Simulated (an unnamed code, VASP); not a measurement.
Lu in VASP and in the unnamed code

File INCAR:

```
SYSTEM = Lu
ALGO = Normal ; EDIFF = 1E-6
ENCUT = 520 ; GGA = CA
ISIF = 2 ; ISMEAR = -1
LASPH = .True. ; LCHARG = .True.
LELF = .True. ; LREAL = .False.
LVHAR = .True. ; LWAVE = .False.
NBANDS = 18 ; NELM = 80
PREC = Accurate ; SIGMA = 0.1
```

Contents of KPOINTS:

```
k-points
0
Gamma
  12 12 12
  0 0 0
```

Contents of POSCAR:

```
Lu
1.0
    3.1684809850      0.0000000000      0.0000000000
    0.0000000000      3.1684809850      0.0000000000
    0.0000000000      0.0000000000      3.1684809850
Lu
1
Direct
    0.0000000000      0.0000000000      0.0000000000
```

Input for the unnamed code:

```yaml
crystal:
  lattice:
    - [3.168480985, 0.0, 0.0]
    - [0.0, 3.168480985, 0.0]
    - [0.0, 0.0, 3.168480985]
  atoms:
    - { symbol: Lu, position: [0.0, 0.0, 0.0] }
hamiltonian:
  xc: lda
  pseudopotentials:
    kind: paw
    paw:
      Lu: "pseudopotentials/Lu.paw"
basis:
  ecutwfc: 420
  fft_grid_basis: typed
kpoints:
  mp_grid: { grid: [12, 12, 12], shift: [0, 0, 0] }
magnetization:
  spin_polarized: false
scf:
  occupations: { method: fermi_dirac, width: 0.1 }
  lower_state_search: "off"
output:
  stress: true
```

Alike in both runs: task single point; functional LDA; k mesh 12 × 12 × 12; occupations fermi-dirac, width 0.1 eV; no spin polarisation.

|  | VASP | unnamed code |
| --- | --- | --- |
| version | VASP 6.6.1 | unnamed code |
| potentials or method | VASP PAW PBE potentials, release 64 (Lu) | plane waves (420 eV) with PAW, scalar-relativistic |
| plane-wave cutoff (eV) | 520 | 420 |
| valence electrons in the cell | 25 | 25 |

```csv
,VASP,unnamed code,unnamed code less VASP
pressure (GPa),-3.2,-3.2,0.00
```

VASP's potentials were made for PBE, not for LDA, and the unnamed code warns of the same on its side. LDA's correlation is that of Perdew and Zunger in VASP and of Perdew and Wang (1992) in the unnamed code.

Neither program's run includes spin-orbit coupling.
